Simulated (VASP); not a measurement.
# Be2N (Fm-3m) in VASP: single point with PBE

Aim: the single point of Be2N with PBE.

All numbers are computed with VASP 6.6.1; they aren't measurements. Logs are shortened: lines on timing, memory, paths and dates and some standing lists are left out, and cuts for length are marked.

## Step 1: The cell of the first run

It takes space group Fm-3m (No. 225, cubic). The conventional cell has a = 4.413 Å, b = 4.413 Å, c = 4.413 Å, α = 90.00°, β = 90.00°, γ = 90.00°. Within 2.5 Å of Be (site symmetry -43m) lie 4 N at 1.91 Å and 6 Be at 2.21 Å. Within 2.5 Å of N (site symmetry m-3m) lie 8 Be at 1.91 Å.

The cell was generated, and may not be a known phase.

## Step 2: Single point, PBE

Input file INCAR:

```
SYSTEM = Be2N
  ALGO = Normal
  EDIFF = 1E-6
  ENCUT = 600
  GGA = PE
  GGA_COMPAT = .False.
  ISIF = 2
  ISMEAR = 0
  LASPH = .True.
  LCHARG = .False.
  LREAL = .False.
  LWAVE = .False.
  NBANDS = 12
  NELM = 120
  PREC = Accurate
  SIGMA = 0.1
```

Input file KPOINTS:

```
k-points
0
Gamma
  18 18 18
  0 0 0
```

Input file POSCAR:

```
Be2N
1.0
    0.0000000000      2.2065573769      2.2065573769
    2.2065573769      0.0000000000      2.2065573769
    2.2065573769      2.2065573769      0.0000000000
Be N
2 1
Direct
    0.2500000000      0.2500000000      0.2500000000
    0.7500000000      0.7500000000      0.7500000000
    0.0000000000      0.0000000000      0.0000000000
```

Potentials or basis: VASP PAW PBE potentials, release 64 (Be, N).

Started as:

```console
$ cat potpaw_PBE.64/Be/POTCAR potpaw_PBE.64/N/POTCAR > POTCAR
$ mpirun -np 1 vasp_std > vasp.out
```

OUTCAR:

```text
SYSTEM = Be2N
   EDIFF = 1E-6
   ENCUT = 600
   GGA = PE
   ISIF = 2
   ISMEAR = 0
   LASPH = .True.
   LREAL = .False.
   NELM = 120
   PREC = Accurate

 ion  position               nearest neighbor table
   1  0.250  0.250  0.250-   3 1.91   3 1.91   3 1.91   3 1.91   2 2.21   2 2.21   2 2.21   2 2.21
                             2 2.21   2 2.21
   2  0.750  0.750  0.750-   3 1.91   3 1.91   3 1.91   3 1.91   1 2.21   1 2.21   1 2.21   1 2.21
                             1 2.21   1 2.21
   3  0.000  0.000  0.000-   2 1.91   2 1.91   2 1.91   1 1.91   2 1.91   1 1.91   1 1.91   1 1.91

  LATTYP: Found a face centered cubic cell.
 ALAT       =     4.4131147538

  Lattice vectors:

 A1 = (   0.0000000000,   2.2065573769,   2.2065573769)
 A2 = (   2.2065573769,   0.0000000000,   2.2065573769)
 A3 = (   2.2065573769,   2.2065573769,   0.0000000000)

Analysis of symmetry for initial positions (statically):
=====================================================================
 Subroutine PRICEL returns:
 Original cell was already a primitive cell.

 Routine SETGRP: Setting up the symmetry group for a
 face centered cubic supercell.

 Subroutine GETGRP returns: Found 48 space group operations
 (whereof 48 operations were pure point group operations)
 out of a pool of 48 trial point group operations.

The static configuration has the point symmetry O_h .

Analysis of symmetry for dynamics (positions and initial velocities):
=====================================================================
 Subroutine PRICEL returns:
 Original cell was already a primitive cell.

 Routine SETGRP: Setting up the symmetry group for a
 face centered cubic supercell.

 Subroutine GETGRP returns: Found 48 space group operations
 (whereof 48 operations were pure point group operations)
 out of a pool of 48 trial point group operations.

The dynamic configuration has the point symmetry O_h .

 Subroutine INISYM returns: Found 48 space group operations
 (whereof 48 operations are pure point group operations),
 and found     1 'primitive' translations

----------------------------------------------------------------------------------------

                                     Primitive cell

  volume of cell :      21.4870

  direct lattice vectors                    reciprocal lattice vectors
     0.000000000  2.206557377  2.206557377    -0.226597325  0.226597325  0.226597325
     2.206557377  0.000000000  2.206557377     0.226597325 -0.226597325  0.226597325
     2.206557377  2.206557377  0.000000000     0.226597325  0.226597325 -0.226597325

  length of vectors
     3.120543369  3.120543369  3.120543369     0.392478080  0.392478080  0.392478080

  position of ions in fractional coordinates (direct lattice)
     0.250000000  0.250000000  0.250000000
     0.750000000  0.750000000  0.750000000
     0.000000000  0.000000000  0.000000000

  ion indices of the primitive-cell ions
   primitive index   ion index
                 1           1
                 2           2
                 3           3

----------------------------------------------------------------------------------------

 KPOINTS: k-points

Automatic generation of k-mesh.
 Grid dimensions read from file:
 generate k-points for:   18   18   18

 Generating k-lattice:

  Cartesian coordinates                     Fractional coordinates (reciprocal lattice)
    -0.012588740  0.012588740  0.012588740     0.055555556  0.000000000  0.000000000
     0.012588740 -0.012588740  0.012588740     0.000000000  0.055555556  0.000000000
     0.012588740  0.012588740 -0.012588740     0.000000000  0.000000000  0.055555556

  Length of vectors
     0.021804338  0.021804338  0.021804338

  Shift w.r.t. Gamma in fractional coordinates (k-lattice)
     0.000000000  0.000000000  0.000000000

 Subroutine IBZKPT returns following result:
 ===========================================

 Found    195 irreducible k-points:

 Following reciprocal coordinates:
            Coordinates               Weight
  0.000000  0.000000  0.000000      1.000000
  0.055556  0.000000  0.000000      8.000000
  0.111111  0.000000  0.000000      8.000000
  0.166667  0.000000  0.000000      8.000000
  0.222222  0.000000  0.000000      8.000000
  0.277778  0.000000  0.000000      8.000000
[... 16 lines left out ...]
 -0.277778  0.055556  0.000000     24.000000
 -0.222222  0.055556  0.000000     24.000000
 [... further k-points ...]
   k-points           NKPTS =    195   k-points in BZ     NKDIM =    195   number of bands    NBANDS=     12
   number of dos      NEDOS =    301   number of ions     NIONS =      3
   total plane-waves  NPLWV =  21952
   dimension x,y,z NGX =    28 NGY =   28 NGZ =   28
   dimension x,y,z NGXF=    56 NGYF=   56 NGZF=   56
   ions per type =               2   1
   NGX,Y,Z   is equivalent  to a cutoff of  14.92, 14.92, 14.92 a.u.
   NGXF,Y,Z  is equivalent  to a cutoff of  29.83, 29.83, 29.83 a.u.
 SYSTEM =  Be2N
   PREC   = accura    normal or accurate (medium, high low for compatibility)
   ISTART =      0    job   : 0-new  1-cont  2-samecut
   ICHARG =      2    charge: 1-file 2-atom 10-const
   ISPIN  =      1    spin polarized calculation?
   LNONCOLLINEAR =      F non collinear calculations
   LSORBIT =      F    spin-orbit coupling
   LASPH  =      T    aspherical Exc in radial PAW
   ENCUT  =  600.0 eV  44.10 Ry    6.64 a.u.   6.23  6.23  6.23*2*pi/ulx,y,z
   NELM   =    120;   NELMIN=  2; NELMDL= -5     # of ELM steps
   EDIFF  = 0.1E-05   stopping-criterion for ELM
   LREAL  =      F    real-space projection
   EDIFFG = 0.1E-04   stopping-criterion for IOM
   NSW    =      0    number of steps for IOM
   IBRION =     -1    ionic relax: 0-MD 1-quasi-New 2-CG
   NFREE  =      0    steps in history (QN), initial steepest desc. (CG)
   ISIF   =      2    stress and relaxation
   ISYM   =      2    0-nonsym 1-usesym 2-fastsym
   POTIM  = 0.5000    time-step for ionic-motion
   TEBEG  =    0.0;   TEEND  =   0.0 temperature during run
   PSTRESS=    0.0 pullay stress
   NELECT =       9.0000    total number of electrons
   NUPDOWN=      -1.0000    fix difference up-down
   EMIN   =  10.00;   EMAX   =-10.00  energy-range for DOS
   EFERMI =   0.00;   METHOD = LEGACY
   ISMEAR =     0;   SIGMA  =   0.10  broadening in eV -4-tet -1-fermi 0-gaus
   EFERMI_NEDOS =   21; number of points for ismear=-14 and -15
   IALGO  =     38    algorithm
   IMIX   =      4    mixing-type and parameters
     AMIX     =   0.40;   BMIX     =  1.00
     AMIX_MAG =   1.60;   BMIX_MAG =  1.00
  volume/ion in A,a.u.               =       7.16        48.33
  Fermi-wavevector in a.u.,A,eV,Ry     =   1.224890  2.314707 20.413578  1.500356
  Thomas-Fermi vector in A             =   2.359948
   LORBIT       =      0    0 simple, 1 ext, 2 COOP (PROOUT), +10 PAW based schemes
   GGA     = PE    functional components
   LHFCALC =     F    Hartree Fock is set to
   AEXX    =    0.0000 exact exchange contribution
   IVDW    =     0    specifies the selected vdW correction
   LEPSILON=     F    determine dielectric tensor
   LRPA    =     F    only Hartree local field effects (RPA)
 non-spin polarized calculation
 Gauss-broadening in eV      SIGMA  =   0.10
  energy-cutoff  :      600.00
  volume of cell :       21.49
 maximum number of plane-waves:       745
 NGX is ok and might be reduce to    28
   NGX = 13   NGY = 13   NGZ = 13

 number of electron       9.0000000 magnetization

 Free energy of the ion-electron system (eV)
  ---------------------------------------------------
  ext. energy  EPLUGINS =         0.00000000
  ---------------------------------------------------
  free energy    TOTEN  =       -15.38369395 eV

  energy without entropy =      -15.37991557  energy(sigma->0) =      -15.38180476

 E-fermi :  10.2167     XC(G=0): -11.3415

 val. band max:       10.2089059868   @ k =  -0.3889   0.3889   0.1667
 cond. band min:      10.2309548084   @ k =   0.3333   0.2222   0.1111
 fundamental gap:      0.0220488216
 Fermi energy:        10.2167041974

 k-point     1 :       0.0000    0.0000    0.0000
  band No.  band energies     occupation
      1     -10.3010      2.00000
      2       4.6155      2.00000
      3       4.6155      2.00000
      4       4.6155      2.00000
      5       8.4761      2.00000
      6      11.2240      0.00000
      7      11.2240      0.00000
      8      11.2240      0.00000
      9      19.8786      0.00000
     10      19.8786      0.00000
     11      19.8786      0.00000
     12      23.6295      0.00000

 k-point     2 :       0.0556    0.0000    0.0000
  band No.  band energies     occupation
      1     -10.2641      2.00000
      2       4.2704      2.00000
      3       4.5662      2.00000
      4       4.5662      2.00000
      5       8.6667      2.00000
      6      11.3169      0.00000
      7      11.3169      0.00000
      8      11.3627      0.00000
      9      19.5064      0.00000
     10      19.5064      0.00000
     11      19.9447      0.00000
     12      24.2016      0.00000

 k-point     3 :       0.1111    0.0000    0.0000
  band No.  band energies     occupation
      1     -10.1549      2.00000
      2       3.4427      2.00000
      3       4.4317      2.00000
      4       4.4317      2.00000
      5       9.0550      2.00000
      6      11.5663      0.00000
      7      11.5663      0.00000
      8      11.7481      0.00000
      9      18.7941      0.00000
     10      18.7941      0.00000
     11      20.1374      0.00000
     12      25.2717      0.00000

 k-point     4 :       0.1667    0.0000    0.0000
  band No.  band energies     occupation
      1      -9.9781      2.00000
      2       2.4195      2.00000
      3       4.2443      2.00000
      4       4.2443      2.00000
      5       9.4401      2.00000
      6      11.8911      0.00000
      7      11.8911      0.00000
      8      12.2799      0.00000
      9      18.1702      0.00000
     10      18.1702      0.00000
     11      20.4353      0.00000
     12      25.3347      0.00000

 k-point     5 :       0.2222    0.0000    0.0000
  band No.  band energies     occupation
      1      -9.7428      2.00000
      2       1.3604      2.00000
      3       4.0388      2.00000
      4       4.0388      2.00000
      5       9.7828      2.00000
      6      12.1774      0.00000
      7      12.1774      0.00000
      8      12.8289      0.00000
      9      17.8304      0.00000
     10      17.8304      0.00000
     11      20.7947      0.00000
     12      25.3736      0.00000
[... 228 lines left out ...]
      1      -8.7927      2.00000
      2      -1.3982      2.00000
      3       3.2479      2.00000
      4       3.5562      2.00000
      5      10.7772      0.00000
      6      12.1089      0.00000
      7      12.3294      0.00000
      8      14.1527      0.00000
      9      18.3629      0.00000
     10      19.4205      0.00000
     11      21.8610      0.00000
     12      24.3051      0.00000

 k-point    22 :      -0.3333    0.0556    0.0000
  band No.  band energies     occupation
      1      -9.0473      2.00000
      2      -0.7682      2.00000
      3       3.3069      2.00000
      4       3.7203      2.00000
      5      10.5740      0.00000
      6      12.2457      0.00000
      7      12.4018      0.00000
      8      13.8682      0.00000
      9      17.6290      0.00000
     10      19.1676      0.00000
     11      21.6745      0.00000
     12      24.7336      0.00000

 k-point    23 :      -0.2778    0.0556    0.0000
  band No.  band energies     occupation
      1      -9.3392      2.00000
      2       0.0576      2.00000
      3       3.4228      2.00000
      4       3.9150      2.00000
      5      10.3091      0.19139
      6      12.3474      0.00000
      7      12.4202      0.00000
      8      13.4727      0.00000
      9      17.0782      0.00000
     10      18.8750      0.00000
     11      21.4214      0.00000
     12      25.1637      0.00000

 k-point    24 :      -0.2222    0.0556    0.0000
  band No.  band energies     occupation
      1      -9.6249      2.00000
      2       1.0152      2.00000
      3       3.5908      2.00000
      4       4.1244      2.00000
      5      10.0040      1.99737
      6      12.2889      0.00000
      7      12.3321      0.00000
      8      12.9940      0.00000
      9      16.8955      0.00000
     10      18.7226      0.00000
     11      21.1193      0.00000
     12      25.3746      0.00000

 [... further k-points ...]

------------------------ aborting loop because EDIFF is reached ----------------------------------------

  FORCE on cell =-STRESS in cart. coord.  units (eV):
  Direction    XX          YY          ZZ          XY          YZ          ZX
  --------------------------------------------------------------------------------------
  -------------------------------------------------------------------------------------
  Total        0.0011105      0.0011105      0.0011105      0.0000000      0.0000000      0.0000000
  in kB        0.0828039      0.0828039      0.0828039      0.0000000      0.0000000      0.0000000
  external PRESSURE =       0.0828039 kB  Pullay stress =       0.0000000 kB

 VOLUME and BASIS-vectors are now :
 -----------------------------------------------------------------------------
  energy-cutoff  :      600.00
  volume of cell :       21.49
      direct lattice vectors                 reciprocal lattice vectors
     0.000000000  2.206557377  2.206557377    -0.226597325  0.226597325  0.226597325
     2.206557377  0.000000000  2.206557377     0.226597325 -0.226597325  0.226597325
     2.206557377  2.206557377  0.000000000     0.226597325  0.226597325 -0.226597325

 POSITION                                       TOTAL-FORCE (eV/Angst)
 -----------------------------------------------------------------------------------
      1.10328      1.10328      1.10328        -0.000000      0.000000     -0.000000
      3.30984      3.30984      3.30984         0.000000     -0.000000      0.000000
      0.00000      0.00000      0.00000         0.000000     -0.000000      0.000000
 -----------------------------------------------------------------------------------
    total drift:                               -0.000000     -0.000000      0.000000

  FREE ENERGIE OF THE ION-ELECTRON SYSTEM (eV)
  ---------------------------------------------------
  free  energy   TOTEN  =       -15.3836939483 eV

  energy  without entropy=      -15.3799155664  energy(sigma->0) =      -15.38180476
```

It took 62 s on 1 thread of Intel Xeon 8481C, shared host; peak memory 0.19 GiB.

What came out:

```
Free energy            : -15.3837 eV
Pressure               : 0.0 GPa
Band gap on the k mesh : zero (an odd number of electrons rules out a gap without spin polarisation)
```

Levels at points of the mesh, in eV from the Fermi level:
```tsv
k point	band 3	band 4	band 5	band 6	band 7	band 8
(0.00, 0.00, 0.00)	-5.60	-5.60	-1.74	1.01	1.01	1.01
(0.50, 0.00, 0.00)	-6.77	-6.77	0.56	1.91	1.91	3.93
(0.50, 0.50, 0.00)	-8.82	-8.82	-3.26	2.36	6.76	6.76
```

The gap in the log of VASP goes by the Fermi energy; the results here count the filled bands.